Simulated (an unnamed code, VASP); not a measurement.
LaAl2N3 in VASP and in the unnamed code

File INCAR:

```
SYSTEM = LaAl2N3
PREC = Accurate
ENCUT = 600
EDIFF = 1E-6
ISMEAR = 0
SIGMA = 0.1
LREAL = .FALSE.
LASPH = .TRUE.
NELM = 80
ALGO = Normal
ISIF = 3
LWAVE = .FALSE.
LCHARG = .FALSE.
GGA = PE
IBRION = 2
NSW = 90
EDIFFG = -0.04
```

File KPOINTS:

```
Automatic mesh
0
G
  6 6 4
  0 0 0
```

Contents of POSCAR:

```
LaAl2N3
1.0
    4.0132943500      0.0000000000      0.0000000000
   -2.0066471800      3.4756148600      0.0000000000
    0.0000000000      0.0000000000      7.0196288500
La Al N
1 2 3
Direct
    0.0000000000      0.0000000000      0.0000000000
    0.0000000000      0.0000000000      0.3722211100
    0.0000000000      0.0000000000      0.6277788900
    0.5000000000      0.0000000000      0.0000000000
    0.0000000000      0.5000000000      0.0000000000
    0.5000000000      0.5000000000      0.0000000000
```

Input for the unnamed code:

```yaml
crystal:
  lattice:
    - [4.01329435, 0.0, 0.0]
    - [-2.00664718, 3.47561486, 0.0]
    - [0.0, 0.0, 7.01962885]
  atoms:
    - { symbol: La, position: [0.0, 0.0, 0.0] }
    - { symbol: Al, position: [0.0, 0.0, 0.37222111] }
    - { symbol: Al, position: [0.0, 0.0, 0.62777889] }
    - { symbol: "N", position: [0.5, 0.0, 0.0] }
    - { symbol: "N", position: [0.0, 0.5, 0.0] }
    - { symbol: "N", position: [0.5, 0.5, 0.0] }
basis:
  ecutwfc: 420
kpoints:
  mp_grid: { grid: [6, 6, 4] }
hamiltonian:
  xc: pbe
scf:
  occupations: { method: gaussian, width: 0.1 }
  lower_state_search: "off"
output:
  forces: true
  stress: true
  eigenvalues: true
relax:
  adjacent_minimum: "off"
  f_tol: 0.04
  max_steps: 70
  cell: { stress_tol: 0.4 }
```

Alike in both runs: task relaxation of cell and atoms; functional PBE; k mesh 6 × 6 × 4; occupations gaussian, width 0.1 eV; no spin polarisation.

|  | VASP | unnamed code |
| --- | --- | --- |
| version | VASP 6.6.1 | unnamed code |
| potentials or method | VASP PAW PBE potentials, release 64 (La, Al, N), cutoff 600 eV | scalar-relativistic, plane waves, PAW |
| valence electrons in the cell | 32 | 32 |

|  | VASP | unnamed code | unnamed code less VASP |
| --- | --- | --- | --- |
| gap on the k mesh at the Fermi level, each at its own relaxed structure (eV) | none | none | - |
| relaxed volume (Å³/atom) | 27.90 | 29.53 | +1.634 |
| relaxed cell length with the largest relative difference (Å) | 8.977 | 9.337 | +0.3597 |

A gap of «none» marks a metal or a gap that the smearing closes. One of these differences is far larger than is usual between the two programs; its cause wasn't traced.

Spin-orbit coupling is off throughout. Noted on VASP's run: the volume moved by over 15 %.

Wall times: PBE cell relaxation in the unnamed code, 38 s on one thread of Intel Xeon Platinum 8488C (Sapphire Rapids). The times give a sense of scale, and aren't a controlled comparison. The hosts were shared, so the times are rough. The unnamed code was a development build.
